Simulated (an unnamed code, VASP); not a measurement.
# One calculation of W, two programs

The input POSCAR:

```
W
1.0
    3.1050330488      0.0000000000      0.0000000000
    0.0000000000      3.1050330488      0.0000000000
    0.0000000000      0.0000000000      3.1050330488
W
2
Direct
    0.0000000000      0.0000000000      0.0000000000
    0.5000000000      0.5000000000      0.5000000000
```

INCAR.step1

```
SYSTEM = W
ALGO     = Normal         ! electronic algorithm
EDIFF    = 1E-4           ! SCF threshold, eV
ENCUT    = 520            ! plane-wave cutoff, eV
GGA      = PE             ! functional
ISMEAR   = 0              ! smearing method
LASPH    = .True.         ! aspherical terms in the spheres
LCHARG   = .False.        ! write CHGCAR
LREAL    = .False.        ! projectors in reciprocal space
LWAVE    = .True.         ! write WAVECAR
NBANDS   = 21             ! bands
NELM     = 100            ! most SCF steps
PREC     = Accurate       ! precision mode
SIGMA    = 0.1            ! smearing width, eV
```

File INCAR.step2:

```
SYSTEM = W
ALGO     = Normal         ! electronic algorithm
EDIFF    = 1E-7           ! SCF threshold, eV
ENCUT    = 520            ! plane-wave cutoff, eV
ISIF     = 2              ! what is computed and relaxed
ISMEAR   = 0              ! smearing method
ISTART   = 1            
LASPH    = .True.         ! aspherical terms in the spheres
LCHARG   = .True.         ! write CHGCAR
LELF     = .True.         ! ELF
LMIXTAU  = .True.       
LREAL    = .False.        ! projectors in reciprocal space
LVHAR    = .True.       
LWAVE    = .False.        ! write WAVECAR
METAGGA  = R2SCAN         ! meta-GGA
NBANDS   = 21             ! bands
NELM     = 100            ! most SCF steps
PREC     = Accurate       ! precision mode
SIGMA    = 0.1            ! smearing width, eV
```

KPOINTS

```
k-points
0
Gamma
  16 16 16
  0 0 0
```

Input for the unnamed code:

```yaml
crystal:
  lattice:
    - [3.1050330488, 0.0, 0.0]
    - [0.0, 3.1050330488, 0.0]
    - [0.0, 0.0, 3.1050330488]
  atoms:
    - { symbol: W, position: [0.0, 0.0, 0.0] }
    - { symbol: W, position: [0.5, 0.5, 0.5] }
basis:
  ecutwfc: 500
kpoints:
  mp_grid: { grid: [16, 16, 16] }
hamiltonian:
  xc: r2scan
scf:
  occupations: { method: gaussian, width: 0.1 }
output:
  forces: true
  stress: true
  eigenvalues: true
```

Change from the starting cell: equal strain along all axes, cell held, atoms relaxed: -2.0 %.

Alike in both runs: task single point; functional r2SCAN; k mesh 16 × 16 × 16; occupations gaussian, width 0.1 eV; no spin polarisation.

```csv
,VASP,unnamed code
version,VASP 6.6.1,unnamed code
potentials or method,"VASP PAW PBE potentials, release 64 (W_sv)","scalar-relativistic, plane waves, PAW"
plane-wave cutoff (eV),520,500
valence electrons in the cell,28,28
```

```tsv
	VASP	unnamed code	unnamed code less VASP
gap on the k mesh at the Fermi level (eV)	none	none	-
pressure (GPa)	23.7	22.1	-1.61
```

VASP's potentials were made for PBE, not for r2SCAN. A gap of «none» marks a metal or a gap that the smearing closes.

Spin-orbit coupling is off throughout.

Run times:

- unnamed code: 15 s of wall time on 1 thread of an Intel Xeon at 2.5 GHz (Skylake/Cascade Lake), started by `dft run input.yaml --threads 1 --pin off --max-ram 2560MiB --backend cpu --events-out ev --progress --plain --runs-dir out`.

Each run was timed once on a host shared with other jobs, which can slow it. A time includes anything else that the run computed. The unnamed code was a development build.
